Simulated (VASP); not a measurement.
# C (P2_1/m) in VASP: a series of runs

C is run at these levels: PBEsol+D3(BJ); tasks: single point.

Everything below comes from runs of VASP 6.6.1. Logs are shortened: lines on timing, memory, paths and dates and some standing lists are left out, and cuts for length are marked.

## (1) The cell of the first run

It takes space group P2_1/m (No. 11, monoclinic). Conventional cell: a = 2.352 Å, b = 6.887 Å, c = 2.461 Å, α = 90.00°, β = 115.64°, γ = 90.00°. C (site symmetry m) has 3 C at 1.36 to 1.48 Å within 1.8 Å. C (site symmetry m) has 3 C at 1.36 to 1.48 Å within 1.8 Å.

## (2) Single point, PBEsol+D3(BJ) (engineering shear strain xy -0.1000, normal strain along z +0.0467)

Contents of INCAR:

```
SYSTEM = C
PREC = Accurate ; ENCUT = 520
EDIFF = 1E-6 ; ISMEAR = 0
SIGMA = 0.15 ; LREAL = .FALSE.
LASPH = .TRUE. ; NELM = 60
ALGO = Normal ; ISIF = 2
LWAVE = .FALSE. ; LCHARG = .FALSE.
GGA = PS ; IVDW = 12
NBANDS = 16
```

Contents of KPOINTS:

```
Automatic mesh
0
G
  18 18 6
  0 0 0
```

Contents of POSCAR:

```
C
1.0
    2.4580081300     -0.1229004065      0.0000000000
   -1.3354389392      2.1901476865      0.0000000000
    0.0000000000      0.0000000000      6.8873453840
C
4
Direct
    0.0000000000      0.0000000000      0.0025000000
    0.0000000000      0.0000000000      0.5025000000
    0.3333333333      0.6666666667      0.0025000000
    0.6666666667      0.3333333333      0.5025000000
```

Potentials or basis: VASP PAW PBE potentials, release 64 (C).

The run is started by

```console
$ cat potpaw_PBE.64/C/POTCAR > POTCAR
$ mpirun -np 1 vasp_std > vasp.out
```

OUTCAR:

```text
SYSTEM = C
   PREC = Accurate
   ENCUT = 520
   EDIFF = 1E-6
   ISMEAR = 0
   LREAL = .FALSE.
   LASPH = .TRUE.
   NELM = 60
   ISIF = 2
   GGA = PS
   IVDW = 12
 IVDW          = 12

 ion  position               nearest neighbor table
   1  0.000  0.000  0.002-   3 1.36   3 1.42   3 1.48
   2  0.000  0.000  0.502-   4 1.36   4 1.42   4 1.48
   3  0.333  0.667  0.002-   1 1.36   1 1.42   1 1.48
   4  0.667  0.333  0.502-   2 1.36   2 1.42   2 1.48

  LATTYP: Found a simple monoclinic cell.
 ALAT       =     2.3523760126
 B/A-ratio  =     2.9278250361
 C/A-ratio  =     1.0462097509
 COS(beta)  =    -0.4327263994

  Lattice vectors:

 A1 = (   1.1225691908,   2.0672472800,   0.0000000000)
 A2 = (   0.0000000000,   0.0000000000,  -6.8873453840)
 A3 = (  -2.4580081300,   0.1229004065,   0.0000000000)

Analysis of symmetry for initial positions (statically):
=====================================================================
 Subroutine PRICEL returns:
 Original cell was already a primitive cell.

 Routine SETGRP: Setting up the symmetry group for a
 simple monoclinic supercell.

 Subroutine GETGRP returns: Found  4 space group operations
 (whereof  1 operations were pure point group operations)
 out of a pool of  4 trial point group operations.

The static configuration has the point symmetry C_1 .
 The point group associated with its full space group is C_2h.

Analysis of symmetry for dynamics (positions and initial velocities):
=====================================================================
 Subroutine PRICEL returns:
 Original cell was already a primitive cell.

 Routine SETGRP: Setting up the symmetry group for a
 simple monoclinic supercell.

 Subroutine GETGRP returns: Found  4 space group operations
 (whereof  1 operations were pure point group operations)
 out of a pool of  4 trial point group operations.

The dynamic configuration has the point symmetry C_1 .
 The point group associated with its full space group is C_2h.

 Subroutine INISYM returns: Found  4 space group operations
 (whereof  1 operations are pure point group operations),
 and found     1 'primitive' translations

----------------------------------------------------------------------------------------

                                     Primitive cell

  volume of cell :      35.9469

  direct lattice vectors                    reciprocal lattice vectors
[... 91 lines left out ...]
   EDIFF  = 0.1E-05   stopping-criterion for ELM
   LREAL  =      F    real-space projection
   EDIFFG = 0.1E-04   stopping-criterion for IOM
   NSW    =      0    number of steps for IOM
   IBRION =     -1    ionic relax: 0-MD 1-quasi-New 2-CG
   NFREE  =      0    steps in history (QN), initial steepest desc. (CG)
   ISIF   =      2    stress and relaxation
   ISYM   =      2    0-nonsym 1-usesym 2-fastsym
   POTIM  = 0.5000    time-step for ionic-motion
   TEBEG  =    0.0;   TEEND  =   0.0 temperature during run
   PSTRESS=    0.0 pullay stress
   NELECT =      16.0000    total number of electrons
   NUPDOWN=      -1.0000    fix difference up-down
   EMIN   =  10.00;   EMAX   =-10.00  energy-range for DOS
   EFERMI =   0.00;   METHOD = LEGACY
   ISMEAR =     0;   SIGMA  =   0.15  broadening in eV -4-tet -1-fermi 0-gaus
   EFERMI_NEDOS =   21; number of points for ismear=-14 and -15
   IALGO  =     38    algorithm
   IMIX   =      4    mixing-type and parameters
     AMIX     =   0.40;   BMIX     =  1.00
     AMIX_MAG =   1.60;   BMIX_MAG =  1.00
  volume/ion in A,a.u.               =       8.99        60.65
  Fermi-wavevector in a.u.,A,eV,Ry     =   1.249954  2.362071 21.257550  1.562386
  Thomas-Fermi vector in A             =   2.383971
   LORBIT       =      0    0 simple, 1 ext, 2 COOP (PROOUT), +10 PAW based schemes
   GGA     = PS    functional components
   LHFCALC =     F    Hartree Fock is set to
   AEXX    =    0.0000 exact exchange contribution
   IVDW    =    12    specifies the selected vdW correction
   LEPSILON=     F    determine dielectric tensor
   LRPA    =     F    only Hartree local field effects (RPA)
 non-spin polarized calculation
 Gauss-broadening in eV      SIGMA  =   0.15
  energy-cutoff  :      520.00
  volume of cell :       35.95
 maximum number of plane-waves:       988
   NGX =  9   NGY =  9   NGZ = 25

 number of electron      16.0000001 magnetization

 Free energy of the ion-electron system (eV)
  ---------------------------------------------------
  ext. energy  EPLUGINS =         0.00000000
  ---------------------------------------------------
  free energy    TOTEN  =       -38.06921507 eV

  energy without entropy =      -38.06866220  energy(sigma->0) =      -38.06893863

 E-fermi :   4.5554     XC(G=0): -10.3882

 val. band max:        4.5008283952   @ k =   0.3333   0.2778   0.0000
 cond. band min:       4.6134094600   @ k =   0.3333   0.2778   0.0000
 fundamental gap:      0.1125810648
 Fermi energy:         4.5554022942

 k-point     1 :       0.0000    0.0000    0.0000
  band No.  band energies     occupation
      1     -15.2622      2.00000
      2     -15.0126      2.00000
      3      -4.1107      2.00000
      4      -2.3553      2.00000
      5       1.2231      2.00000
      6       1.2300      2.00000
[... 433 lines left out ...]
      3      -2.3880      2.00000
      4      -2.3377      2.00000
      5      -2.1059      2.00000
      6      -1.4682      2.00000
[... 8 lines left out ...]
     15      17.9839      0.00000
     16      18.0388      0.00000

 [... further k-points ...]

------------------------ aborting loop because EDIFF is reached ----------------------------------------

 Edisp (eV)   -0.42391

 E8    (eV) :    -0.2060

  FORCE on cell =-STRESS in cart. coord.  units (eV):
  Direction    XX          YY          ZZ          XY          YZ          ZX
  --------------------------------------------------------------------------------------
  -------------------------------------------------------------------------------------
  Total       1.59890     1.50441    -0.29199    10.24515     0.00000     0.00000
  in kB      71.26397    67.05244   -13.01405   456.63241     0.00000     0.00000
  external pressure =       41.77 kB  Pullay stress =        0.00 kB

 VOLUME and BASIS-vectors are now :
 -----------------------------------------------------------------------------
  energy-cutoff  :      520.00
  volume of cell :       35.95
      direct lattice vectors                 reciprocal lattice vectors
     2.458008130 -0.122900407  0.000000000     0.419626817  0.255866760  0.000000000
    -1.335438939  2.190147687  0.000000000     0.023547410  0.470948208  0.000000000
     0.000000000  0.000000000  6.887345384     0.000000000  0.000000000  0.145193822

 POSITION                                       TOTAL-FORCE (eV/Angst)
 -----------------------------------------------------------------------------------
      0.00000      0.00000      0.01722         1.331593      0.310828      0.000000
      0.00000      0.00000      3.46089        -1.331593     -0.310828      0.000000
     -0.07096      1.41913      0.01722        -1.339381     -0.311042      0.000000
      1.19353      0.64812      3.46089         1.339381      0.311042      0.000000
 -----------------------------------------------------------------------------------
    total drift:                                0.000000     -0.000000      0.000011

  FREE ENERGIE OF THE ION-ELECTRON SYSTEM (eV)
  ---------------------------------------------------
  free  energy   TOTEN  =       -38.4931205304 eV

  energy  without entropy=      -38.4925676610  energy(sigma->0) =      -38.49284410
```

stdout:

```text
POSCAR found type information on POSCAR C
 POSCAR found :  1 types and       4 ions
 scaLAPACK will be used
 -----------------------------------------------------------------------------
|                                                                             |
|                                                                             |
|     You enforced a specific xc type in the INCAR file but a different       |
|     I HOPE YOU KNOW WHAT YOU ARE DOING!                                     |
|                                                                             |
 -----------------------------------------------------------------------------

 LDA part: xc-table for (Slater+PW92), standard interpolation
 POSCAR, INCAR and KPOINTS ok, starting setup
 FFT: planning ... GRIDC
 FFT: planning ... GRID_SOFT
 FFT: planning ... GRID
 WAVECAR not read
 entering main loop
```

Wall time 7.6 min (1 thread of Intel Xeon 8259CL, shared host); peak memory 0.38 GiB.

What came out:

```
Free energy                : -38.4931 eV
Pressure                   : 4.2 GPa
Largest force              : 1.375 eV/Å
Dispersion energy per atom : -0.106 eV
```

Forces on the atoms (eV/Å):
```
C    1.332  0.311  0.000
C   -1.332 -0.311  0.000
C   -1.339 -0.311  0.000
C    1.339  0.311  0.000
```

Caveat: the cell differs from its parent crystal (engineering shear strain xy -0.1000, normal strain along z +0.0467); the stress differs along the axes, from -1 to 7 GPa; the PAW data sets were made with another functional, which shifts forces and pressure a little.

## (3) Single point, PBEsol+D3(BJ) (engineering shear strain xy -0.2000, normal strain along z +0.0700)

Contents of INCAR:

```
SYSTEM = C
ALGO = Normal ; EDIFF = 1E-6
ENCUT = 520 ; GGA = PS
ISIF = 2 ; ISMEAR = 0
IVDW = 12 ; LASPH = .TRUE.
LCHARG = .FALSE. ; LREAL = .FALSE.
LWAVE = .FALSE. ; NBANDS = 16
NELM = 60 ; PREC = Accurate
SIGMA = 0.15
```

Contents of KPOINTS:

```
k-points
0
G
  18 18 6
  0 0 0
```

Contents of POSCAR:

```
C
1.0
    2.4580081300     -0.2458008130      0.0000000000
   -1.4418738133      2.2515978898      0.0000000000
    0.0000000000      0.0000000000      7.0406607059
C
4
Direct
    0.0000000000      0.0000000000      0.0025000000
    0.0000000000      0.0000000000      0.5025000000
    0.3333333333      0.6666666667      0.0025000000
    0.6666666667      0.3333333333      0.5025000000
```

Potentials or basis: VASP PAW PBE potentials, release 64 (C).

The run is started by

```console
$ cat potpaw_PBE.64/C/POTCAR > POTCAR
$ mpirun -np 1 vasp_std > vasp.out
```

Wall time 8.8 min (1 thread of Intel Xeon 8259CL, shared host); peak memory 0.38 GiB.

The run converged. Its results:

```
Free energy                : -36.9098 eV
Pressure                   : 15.5 GPa
Largest force              : 3.165 eV/Å
Dispersion energy per atom : -0.098 eV
```

Forces in eV/Å, atoms in the order of the input:
```
C    2.907  1.221  0.000
C   -2.907 -1.221  0.000
C   -2.919 -1.224  0.000
C    2.919  1.224  0.000
```

Stress tensor (GPa, compression positive):
```
24.86 90.53  0.00
90.53 23.07  0.00
 0.00  0.00 -1.54
```

Caveat: the cell differs from its parent crystal (engineering shear strain xy -0.2000, normal strain along z +0.0700); the stress differs along the axes, from -2 to 25 GPa; the PAW data sets were made with another functional, which shifts forces and pressure a little.

## (4) Single point, PBEsol+D3(BJ) (engineering shear strain xy -0.0750, normal strain along z +0.0000)

Contents of INCAR:

```
SYSTEM = C
PREC     = Accurate       ! precision mode
ENCUT    = 520            ! plane-wave cutoff, eV
EDIFF    = 1E-6           ! SCF threshold, eV
ISMEAR   = 0              ! smearing method
SIGMA    = 0.15           ! smearing width, eV
LREAL    = .FALSE.        ! projectors in reciprocal space
LASPH    = .TRUE.         ! aspherical terms in the spheres
NELM     = 60             ! most SCF steps
ALGO     = Normal         ! electronic algorithm
ISIF     = 2              ! what is computed and relaxed
LWAVE    = .FALSE.        ! write WAVECAR
LCHARG   = .TRUE.         ! write CHGCAR
GGA      = PS             ! functional
IVDW     = 12             ! dispersion correction
LELF     = .TRUE.         ! ELF
LVHAR    = .TRUE.       
NBANDS   = 16             ! bands
```

Contents of KPOINTS:

```
regular mesh
0
G
  18 18 6
  0 0 0
```

Contents of POSCAR:

```
C
1.0
    2.4580081303     -0.0921753049      0.0000000000
   -1.3088302208      2.1747851360      0.0000000000
    0.0000000000      0.0000000000      6.5800567393
C
4
Direct
    0.0000000000      0.0000000000      0.0025000000
    0.0000000000      0.0000000000      0.5025000000
    0.3333333333      0.6666666667      0.0025000000
    0.6666666667      0.3333333333      0.5025000000
```

The run is started by

```console
$ cat potpaw_PBE.64/C/POTCAR > POTCAR
$ mpirun -np 1 vasp_std > vasp.out
```

It took 2 min on 1 thread of Intel Xeon 6975P-C (Granite Rapids), shared host; peak memory 0.36 GiB.

It converged, with:

| Item | Value |
| --- | --- |
| Free energy | -38.7251 eV |
| Pressure | 3.0 GPa |
| Largest force | 1.001 eV/Å |
| Dispersion energy per atom | -0.112 eV |

Forces in eV/Å, atoms in the order of the input:
```
C    0.974  0.185  0.000
C   -0.974 -0.185  0.000
C   -0.984 -0.183  0.000
C    0.984  0.183  0.000
```

Stress tensor (GPa, compression positive):
```
 4.76 35.69  0.00
35.69  4.32  0.00
 0.00  0.00 -0.08
```

Caveat: the cell differs from its parent crystal (engineering shear strain xy -0.0750, normal strain along z +0.0000); the cell stands under pressure; the PAW data sets were made with another functional, which shifts forces and pressure a little.

## (5) Summary

| cell | pressure (GPa) | largest force (eV/Å) |
| --- | --- | --- |
| a = 2.461, b = 2.565, c = 6.887 Å, angles 90.0, 90.0, 124.2°, 4 atoms | 4.2 | 1.38 |
| a = 2.470, b = 2.674, c = 7.041 Å, angles 90.0, 90.0, 128.3°, 4 atoms | 15.5 | 3.16 |
| a = 2.460, b = 2.538, c = 6.580 Å, angles 90.0, 90.0, 123.2°, 4 atoms | 3.0 | 1.00 |

Alike in all rows: task single point; level PBEsol+D3(BJ); potentials or basis VASP PAW PBE potentials, release 64 (C); no spin polarisation; k mesh 18 × 18 × 6; cutoff (eV) 520; smearing gaussian 0.15 eV.

Caveats: the PAW data sets were made with another functional, which shifts forces and pressure a little; the stress differs along the axes, from -1 to 7 GPa (at least some runs); the stress differs along the axes, from -2 to 25 GPa (at least some runs); the cell stands under pressure (at least some runs).

Absolute energies hang on the potentials; compare differences alone.
